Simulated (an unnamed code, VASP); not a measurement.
One calculation of YTl4P, two programs

The input INCAR:

```
SYSTEM = YTl4P
PREC = Accurate ; ENCUT = 500
EDIFF = 1E-6 ; ISMEAR = 0
SIGMA = 0.1 ; LREAL = .FALSE.
LASPH = .TRUE. ; NELM = 120
ALGO = Normal ; ISIF = 2
LWAVE = .FALSE. ; LCHARG = .FALSE.
GGA = PE ; NBANDS = 43
GGA_COMPAT = .FALSE.
```

Contents of KPOINTS:

```
Automatic mesh
0
G
  3 3 3
  0 0 0
```

Contents of POSCAR:

```
YTl4P
1.0
    3.1164353150      1.7992747680      4.8515952153
   -3.1164353150      1.7992747680      4.8515952153
    0.0000000000     -3.5985495360      4.8515952153
Y Tl P
1 4 1
Direct
    0.9952901953      0.9952901953      0.9952901953
    0.6241118587      0.1270726706      0.6241118587
    0.1270726706      0.6241118587      0.6241118587
    0.6241118587      0.6241118587      0.1270726706
    0.2524482553      0.2524482553      0.2524482553
    0.6269641214      0.6269641214      0.6269641214
```

Input for the unnamed code:

```yaml
crystal:
  lattice:
    - [3.116435315, 1.799274768, 4.8515952153]
    - [-3.116435315, 1.799274768, 4.8515952153]
    - [0.0, -3.598549536, 4.8515952153]
  atoms:
    - { symbol: "Y", position: [0.9952901953, 0.9952901953, 0.9952901953] }
    - { symbol: Tl, position: [0.6241118587, 0.1270726706, 0.6241118587] }
    - { symbol: Tl, position: [0.1270726706, 0.6241118587, 0.6241118587] }
    - { symbol: Tl, position: [0.6241118587, 0.6241118587, 0.1270726706] }
    - { symbol: Tl, position: [0.2524482553, 0.2524482553, 0.2524482553] }
    - { symbol: P, position: [0.6269641214, 0.6269641214, 0.6269641214] }
basis:
  ecutwfc: 420
kpoints:
  mp_grid: { grid: [3, 3, 3] }
hamiltonian:
  xc: pbe
scf:
  occupations: { method: gaussian, width: 0.1 }
  lower_state_search: "off"
output:
  forces: true
  stress: true
  eigenvalues: true
```

Change from the starting cell: species swapped into the GdCu4Pd type (R3m, No. 160).

Alike in both runs: task single point; functional PBE; k mesh 3 × 3 × 3; occupations gaussian, width 0.1 eV; no spin polarisation.

|  | VASP | unnamed code |
| --- | --- | --- |
| version | VASP 6.6.1 | unnamed code |
| potentials or method | VASP PAW PBE potentials, release 64 (Y_sv, Tl_d, P) | scalar-relativistic, plane waves, PAW |
| plane-wave cutoff (eV) | 500 | 420 |
| valence electrons in the cell | 68 | 68 |

|  | VASP | unnamed code | unnamed code less VASP |
| --- | --- | --- | --- |
| gap on the k mesh at the Fermi level (eV) | none | none | - |
| pressure (GPa) | -0.1 | -0.1 | +0.03 |
| traceless stress, the component that is largest in VASP (GPa) | -0.06 | -0.06 | -0.004 |
| rms of the force components (eV/Å) | 0.011 | 0.011 | -0.0001 |

Atom by atom the forces differ by 0.000 eV/Å (rms over components). A gap of «none» marks a metal or a gap that the smearing closes.

The k mesh is coarse, so the values compare programs but aren't converged. Spin-orbit coupling is off throughout.

Cost of the runs:

|  | unnamed code | VASP |
| --- | --- | --- |
| wall time | 3.5 s | not given |
| run on | 1 thread | 1 core |
| processor | Intel Xeon at 2.7 GHz | Intel Xeon 8259CL |
| launch command | `dft run input.yaml --threads 1 --pin off --max-ram 2560MiB --backend cpu --events-out ev --progress --plain --runs-dir out` | `mpirun -np 1 vasp_std > vasp.out` |

Each time is that of a single run on a host shared with other jobs, which can slow it. A time includes anything else that the run computed. The unnamed code was a development build. These times show the scale of the cost.
